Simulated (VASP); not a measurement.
Set up this calculation in VASP 6.6.1, as the native input.

```yaml
Task: single point
Functional: RPBE
Potentials_or_basis: VASP PAW PBE potentials, release 64 (S)
Cutoff: 400 eV
k_mesh: 1 × 1 × 1
Occupations: gaussian, width 0.005 eV
Spin: collinear spin
Starting_moments: "[2.1] μB"
Dipole_correction: no
Further_INCAR_settings: ALGO = Normal; EDIFF = 1e-06; NBANDS = 13; NELMDL = -8
```

The structure of S lies in POSCAR:

```
S
1.0
   10.5000000000      0.0000000000      0.0000000000
    0.0000000000     11.0000000000      0.0000000000
    0.0000000000      0.0000000000     11.5000000000
S
1
Direct
    0.5000000000      0.5045454500      0.5000000000
```

One way to write it, as run:

INCAR

```
PREC = Accurate ; ENCUT = 400
EDIFF = 1E-6 ; ISMEAR = 0
SIGMA = 0.005 ; LREAL = F
LASPH = T ; NELM = 200
ALGO = Normal ; ISIF = 2
LWAVE = F ; LCHARG = F
ISPIN = 2 ; MAGMOM = 2.1
LORBIT = 11 ; GGA = RP
NBANDS = 13 ; GGA_COMPAT = F
NELMDL = -8
```

KPOINTS

```
Automatic mesh
0
Gamma
  1 1 1
```

Potentials or basis: VASP PAW PBE potentials, release 64 (S).

The run is started by

```sh
$ cat potpaw_PBE.64/S/POTCAR > POTCAR
$ mpirun -np 1 vasp_gam > vasp.out
```

Results of the run:

- Gap between the frontier levels: 0.67 eV
- Net moment: 2.00 μB per cell
- Site moments: S +1.12 μB
- Valence electrons inside the program's atomic spheres: S 3.50

Wall time 94 s on 1 thread of Intel(R) Xeon(R) 6975P-C (Granite Rapids), on a shared host, peak memory 1.1 GiB.
